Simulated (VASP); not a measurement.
# SiO2 (I4/mmm) in VASP: single point with PBE0

Aim: the single point of SiO2 with PBE0.

Program: VASP 6.6.1. These are calculated values, not measurements. Logs are shortened: lines on timing, memory, paths and dates and some standing lists are left out, and cuts for length are marked.

## 1. The cell of the first run

Symmetry: I4/mmm, No. 139, tetragonal system. The conventional cell has a = 8.939 Å, b = 8.939 Å, c = 5.231 Å, α = 90.00°, β = 90.00°, γ = 90.00°. Si (site symmetry m2m) has 4 O at 1.60 to 1.61 Å within 2.1 Å. Within 2.1 Å of O (site symmetry 2/m) lie 2 Si at 1.60 Å. O (site symmetry m2m) has 2 Si at 1.61 Å within 2.1 Å.

## 2. Single point, PBE0

POSCAR reads:

```
SiO2
1.0
   -4.4694822814      4.4694822814      2.6154272578
    4.4694822814     -4.4694822814      2.6154272578
    4.4694822814      4.4694822814     -2.6154272578
Si O
4 8
Direct
    0.1769564250      0.1769564250      0.3539128499
    0.8230435750      0.1769564250      0.0000000000
    0.1769564250      0.8230435750      0.0000000000
    0.8230435750      0.8230435750      0.6460871501
    0.5000000000      0.5000000000      0.5000000000
    0.0000000000      0.5000000000      0.0000000000
    0.5000000000      0.0000000000      0.0000000000
    0.0000000000      0.0000000000      0.5000000000
    0.0000000000      0.2088304677      0.2088304677
    0.7911695323      0.0000000000      0.7911695323
    0.2088304677      0.0000000000      0.2088304677
    0.0000000000      0.7911695323      0.7911695323
```

INCAR.step1 reads:

```
SYSTEM = SiO2
ALGO = Normal
EDIFF = 1E-5
ENCUT = 520
GGA = PE
ISIF = 2
ISMEAR = 0
KPAR = 8
LASPH = .True.
LCHARG = .False.
LREAL = .False.
LWAVE = .True.
NBANDS = 44
NELM = 100
PREC = Accurate
SIGMA = 0.01
```

INCAR.step2 reads:

```
SYSTEM = SiO2
AEXX = 0.25
ALGO = Normal
EDIFF = 1E-6
ENCUT = 520
GGA = PE
ISIF = 2
ISMEAR = 0
ISTART = 1
KPAR = 8
LASPH = .True.
LCHARG = .False.
LHFCALC = .True.
LREAL = .False.
LWAVE = .False.
NBANDS = 44
NELM = 100
PREC = Accurate
PRECFOCK = Fast
SIGMA = 0.01
```

KPOINTS reads:

```
k-points
0
Gamma
  4 4 4
  0 0 0
```

Potentials or basis: VASP PAW PBE potentials, release 64 (Si, O).

On the command line:

```bash
$ cat potpaw_PBE.64/Si/POTCAR potpaw_PBE.64/O/POTCAR > POTCAR
$ cp INCAR.step1 INCAR
$ mpirun -np 8 vasp_std > vasp.out
$ cp INCAR.step2 INCAR
$ mpirun -np 8 vasp_std > vasp.out
```

OUTCAR:

```text
SYSTEM = SiO2
   AEXX = 0.25
   EDIFF = 1E-6
   ENCUT = 520
   GGA = PE
   ISIF = 2
   ISMEAR = 0
   ISTART = 1
   LASPH = .True.
   LHFCALC = .True.
   LREAL = .False.
   NELM = 100
   PREC = Accurate
   PRECFOCK = Fast

 ion  position               nearest neighbor table
   1  0.177  0.177  0.354-   5 1.60   8 1.60   9 1.61  11 1.61
   2  0.823  0.177  0.000-   6 1.60   7 1.60   9 1.61  10 1.61
   3  0.177  0.823  0.000-   6 1.60   7 1.60  11 1.61  12 1.61
   4  0.823  0.823  0.646-   5 1.60   8 1.60  10 1.61  12 1.61
   5  0.500  0.500  0.500-   1 1.60   4 1.60
   6  0.000  0.500  0.000-   2 1.60   3 1.60
   7  0.500  0.000  0.000-   2 1.60   3 1.60
   8  0.000  0.000  0.500-   1 1.60   4 1.60
   9  0.000  0.209  0.209-   1 1.61   2 1.61
  10  0.791  0.000  0.791-   4 1.61   2 1.61
  11  0.209  0.000  0.209-   1 1.61   3 1.61
  12  0.000  0.791  0.791-   4 1.61   3 1.61

  LATTYP: Found a body centered tetragonal cell.
 ALAT       =     8.9389645628
 C/A-ratio  =     0.5851745444

  Lattice vectors:

 A1 = (  -4.4694822814,   4.4694822814,   2.6154272578)
 A2 = (   4.4694822814,  -4.4694822814,   2.6154272578)
 A3 = (   4.4694822814,   4.4694822814,  -2.6154272578)

Analysis of symmetry for initial positions (statically):
=====================================================================
 Subroutine PRICEL returns:
 Original cell was already a primitive cell.

 Routine SETGRP: Setting up the symmetry group for a
 body centered tetragonal supercell.

 Subroutine GETGRP returns: Found 16 space group operations
 (whereof 16 operations were pure point group operations)
 out of a pool of 16 trial point group operations.

The static configuration has the point symmetry D_4h.

Analysis of symmetry for dynamics (positions and initial velocities):
=====================================================================
 Subroutine PRICEL returns:
 Original cell was already a primitive cell.

 Routine SETGRP: Setting up the symmetry group for a
 body centered tetragonal supercell.

 Subroutine GETGRP returns: Found 16 space group operations
 (whereof 16 operations were pure point group operations)
 out of a pool of 16 trial point group operations.

The dynamic configuration has the point symmetry D_4h.

 Subroutine INISYM returns: Found 16 space group operations
 (whereof 16 operations are pure point group operations),
 and found     1 'primitive' translations

----------------------------------------------------------------------------------------

                                     Primitive cell

  volume of cell :     208.9859

  direct lattice vectors                    reciprocal lattice vectors
    -4.469482281  4.469482281  2.615427258     0.000000000  0.111869780  0.191173354
     4.469482281 -4.469482281  2.615427258     0.111869780  0.000000000  0.191173354
     4.469482281  4.469482281 -2.615427258     0.111869780  0.111869780  0.000000000

  length of vectors
     6.840541168  6.840541168  6.840541168     0.221499659  0.221499659  0.158207760

  position of ions in fractional coordinates (direct lattice)
     0.176956425  0.176956425  0.353912850
     0.823043575  0.176956425  0.000000000
     0.176956425  0.823043575  0.000000000
     0.823043575  0.823043575  0.646087150
     0.500000000  0.500000000  0.500000000
     0.000000000  0.500000000  0.000000000
     0.500000000  0.000000000  0.000000000
     0.000000000  0.000000000  0.500000000
     0.000000000  0.208830468  0.208830468
     0.791169532  0.000000000  0.791169532
     0.208830468  0.000000000  0.208830468
     0.000000000  0.791169532  0.791169532

  ion indices of the primitive-cell ions
   primitive index   ion index
                 1           1
                 2           2
                 3           3
                 4           4
                 5           5
                 6           6
                 7           7
                 8           8
                 9           9
                10          10
                11          11
                12          12

----------------------------------------------------------------------------------------

 KPOINTS: k-points

Automatic generation of k-mesh.
 Grid dimensions read from file:
 generate k-points for:    4    4    4

 Generating k-lattice:

  Cartesian coordinates                     Fractional coordinates (reciprocal lattice)
     0.000000000  0.027967445  0.047793338     0.250000000  0.000000000  0.000000000
     0.027967445  0.000000000  0.047793338     0.000000000  0.250000000  0.000000000
     0.027967445  0.027967445  0.000000000     0.000000000  0.000000000  0.250000000

  Length of vectors
     0.055374915  0.055374915  0.039551940

  Shift w.r.t. Gamma in fractional coordinates (k-lattice)
     0.000000000  0.000000000  0.000000000

 Subroutine IBZKPT returns following result:
 ===========================================

 Found     13 irreducible k-points:

 Following reciprocal coordinates:
            Coordinates               Weight
  0.000000  0.000000  0.000000      1.000000
  0.250000  0.000000 -0.000000      8.000000
  0.500000  0.000000 -0.000000      4.000000
  0.250000  0.250000 -0.000000      8.000000
  0.500000  0.250000 -0.000000     16.000000
 -0.250000  0.250000  0.000000      4.000000
  0.500000  0.500000 -0.000000      2.000000
  0.250000  0.250000  0.250000      2.000000
 -0.250000  0.250000  0.250000      4.000000
  0.500000  0.500000  0.250000      4.000000
 -0.250000  0.500000  0.250000      8.000000
 -0.250000 -0.250000  0.250000      2.000000
  0.500000  0.500000  0.500000      1.000000
   k-points           NKPTS =     13   k-points in BZ     NKDIM =     64   number of bands    NBANDS=     44
   number of dos      NEDOS =    301   number of ions     NIONS =     12
   total plane-waves  NPLWV = 157464
   dimension x,y,z NGX =    54 NGY =   54 NGZ =   54
   dimension x,y,z NGXF=   108 NGYF=  108 NGZF=  108
   ions per type =               4   8
   NGX,Y,Z   is equivalent  to a cutoff of  13.12, 13.12, 13.12 a.u.
   NGXF,Y,Z  is equivalent  to a cutoff of  26.25, 26.25, 26.25 a.u.
 SYSTEM =  SiO2
   PREC   = accura    normal or accurate (medium, high low for compatibility)
   ISTART =      1    job   : 0-new  1-cont  2-samecut
   ICHARG =      0    charge: 1-file 2-atom 10-const
   ISPIN  =      1    spin polarized calculation?
   LNONCOLLINEAR =      F non collinear calculations
   LSORBIT =      F    spin-orbit coupling
   LASPH  =      T    aspherical Exc in radial PAW
   ENCUT  =  520.0 eV  38.22 Ry    6.18 a.u.  12.72 12.72 12.72*2*pi/ulx,y,z
   NELM   =    100;   NELMIN=  2; NELMDL=  0     # of ELM steps
   EDIFF  = 0.1E-05   stopping-criterion for ELM
   LREAL  =      F    real-space projection
   EDIFFG = 0.1E-04   stopping-criterion for IOM
   NSW    =      0    number of steps for IOM
   IBRION =     -1    ionic relax: 0-MD 1-quasi-New 2-CG
   NFREE  =      0    steps in history (QN), initial steepest desc. (CG)
   ISIF   =      2    stress and relaxation
   ISYM   =      3    0-nonsym 1-usesym 2-fastsym
   POTIM  = 0.5000    time-step for ionic-motion
   TEBEG  =    0.0;   TEEND  =   0.0 temperature during run
   PSTRESS=    0.0 pullay stress
   NELECT =      64.0000    total number of electrons
   NUPDOWN=      -1.0000    fix difference up-down
   EMIN   =  10.00;   EMAX   =-10.00  energy-range for DOS
   EFERMI =   0.00;   METHOD = LEGACY
   ISMEAR =     0;   SIGMA  =   0.01  broadening in eV -4-tet -1-fermi 0-gaus
   EFERMI_NEDOS =   21; number of points for ismear=-14 and -15
   IALGO  =     38    algorithm
   IMIX   =      1    mixing-type and parameters
     AMIX     =   0.40;   BMIX     =  1.00
     AMIX_MAG =   1.60;   BMIX_MAG =  1.00
  volume/ion in A,a.u.               =      17.42       117.53
  Fermi-wavevector in a.u.,A,eV,Ry     =   1.103475  2.085265 16.567228  1.217657
  Thomas-Fermi vector in A             =   2.239934
   LORBIT       =      0    0 simple, 1 ext, 2 COOP (PROOUT), +10 PAW based schemes
   GGA     = PE    functional components
   LHFCALC =     T    Hartree Fock is set to
   PRECFOCK=fast      Normal, Fast or Accurate (Low or Medium for compatibility)
   ENCUT4O =  -1.0   cutoff for four orbital integrals eV
   NKREDX  =     1    reduce k-point grid by
   NKREDY  =     1    reduce k-point grid by
   NKREDZ  =     1    reduce k-point grid by
   AEXX    =    0.2500 exact exchange contribution
   HFSCREEN=    0.0000 screening length (either q_TF or 0.3 A-1)
   HFSCREENC=   0.0000 screening length for correlation (either q_TF or 0.3 A-1)
   ENCUTFOCK=  -1.0 apply spherical cutoff to Coloumb kernel
   IVDW    =     0    specifies the selected vdW correction
   LEPSILON=     F    determine dielectric tensor
   LRPA    =     F    only Hartree local field effects (RPA)
 non-spin polarized calculation
 Gauss-broadening in eV      SIGMA  =   0.01
  energy-cutoff  :      520.00
  volume of cell :      208.99
 maximum number of plane-waves:      5642
 NGX is ok and might be reduce to    54

 number of electron      64.0000008 magnetization

 Free energy of the ion-electron system (eV)
  ---------------------------------------------------
  ext. energy  EPLUGINS =         0.00000000
  ---------------------------------------------------
  free energy    TOTEN  =      -123.05950879 eV

  energy without entropy =     -123.05950879  energy(sigma->0) =     -123.05950879

 E-fermi :  -2.6624     XC(G=0):  -5.7115

 val. band max:       -2.7835742057   @ k =   0.5000   0.5000   0.5000
 cond. band min:       5.1261386056   @ k =   0.0000   0.0000   0.0000
 fundamental gap:      7.9097128114
 Fermi energy:        -2.6624472180

 k-point     1 :       0.0000    0.0000    0.0000
  band No.  band energies     occupation
      1     -23.8523      2.00000
      2     -22.9288      2.00000
      3     -22.3715      2.00000
      4     -22.3715      2.00000
      5     -21.7379      2.00000
      6     -21.7048      2.00000
[... 600 lines left out ...]
     43      10.5746      0.00000
     44      11.6863      0.00000

------------------------ aborting loop because EDIFF is reached ----------------------------------------

  FORCE on cell =-STRESS in cart. coord.  units (eV):
  Direction    XX          YY          ZZ          XY          YZ          ZX
  --------------------------------------------------------------------------------------
  -------------------------------------------------------------------------------------
  Total       -0.4705509     -0.4705509     -0.4790889      0.0000000      0.0000000      0.0000000
  in kB       -3.6074486     -3.6074486     -3.6729043      0.0000000      0.0000000      0.0000000
  external PRESSURE =      -3.6292672 kB  Pullay stress =       0.0000000 kB

 VOLUME and BASIS-vectors are now :
 -----------------------------------------------------------------------------
  energy-cutoff  :      520.00
  volume of cell :      208.99
      direct lattice vectors                 reciprocal lattice vectors
    -4.469482281  4.469482281  2.615427258     0.000000000  0.111869780  0.191173354
     4.469482281 -4.469482281  2.615427258     0.111869780  0.000000000  0.191173354
     4.469482281  4.469482281 -2.615427258     0.111869780  0.111869780  0.000000000

 POSITION                                       TOTAL-FORCE (eV/Angst)
 -----------------------------------------------------------------------------------
      1.58181      1.58181      0.00000         0.026388      0.026388      0.000000
     -2.88768      2.88768      2.61543         0.026388     -0.026388      0.000000
      2.88768     -2.88768      2.61543        -0.026388      0.026388     -0.000000
      2.88768      2.88768      2.61543        -0.026388     -0.026388      0.000000
      2.23474      2.23474      1.30771         0.000000     -0.000000      0.000000
      2.23474     -2.23474      1.30771         0.000000     -0.000000      0.000000
     -2.23474      2.23474      1.30771         0.000000     -0.000000      0.000000
      2.23474      2.23474     -1.30771         0.000000     -0.000000      0.000000
      1.86673      0.00000      0.00000        -0.039547     -0.000000      0.000000
      0.00000      7.07224      0.00000         0.000000      0.039547     -0.000000
      0.00000      1.86673      0.00000         0.000000     -0.039547      0.000000
      7.07224      0.00000      0.00000         0.039547     -0.000000     -0.000000
 -----------------------------------------------------------------------------------
    total drift:                                0.000000     -0.000000     -0.000002

  FREE ENERGIE OF THE ION-ELECTRON SYSTEM (eV)
  ---------------------------------------------------
  free  energy   TOTEN  =      -123.0595087879 eV

  energy  without entropy=     -123.0595087879  energy(sigma->0) =     -123.05950879
```

Run time: 46 min. Hardware: 8 MPI ranks of Intel Xeon Platinum 8488C (Sapphire Rapids), shared host; peak memory 0.54 GiB.

What came out:

```
Free energy            : -123.0595 eV
Pressure               : -0.4 GPa
Largest force          : 0.040 eV/Å
Band gap on the k mesh : 7.91 eV
```

Forces on the atoms (eV/Å):
```
Si   0.026  0.026  0.000
Si   0.026 -0.026  0.000
Si  -0.026  0.026  0.000
Si  -0.026 -0.026  0.000
O    0.000  0.000  0.000
O    0.000  0.000  0.000
O    0.000  0.000  0.000
O    0.000  0.000  0.000
O   -0.040  0.000  0.000
O    0.000  0.040  0.000
O    0.000 -0.040  0.000
O    0.040  0.000  0.000
```

Caveat: the PAW data sets were made with another functional, which shifts forces and pressure a little.
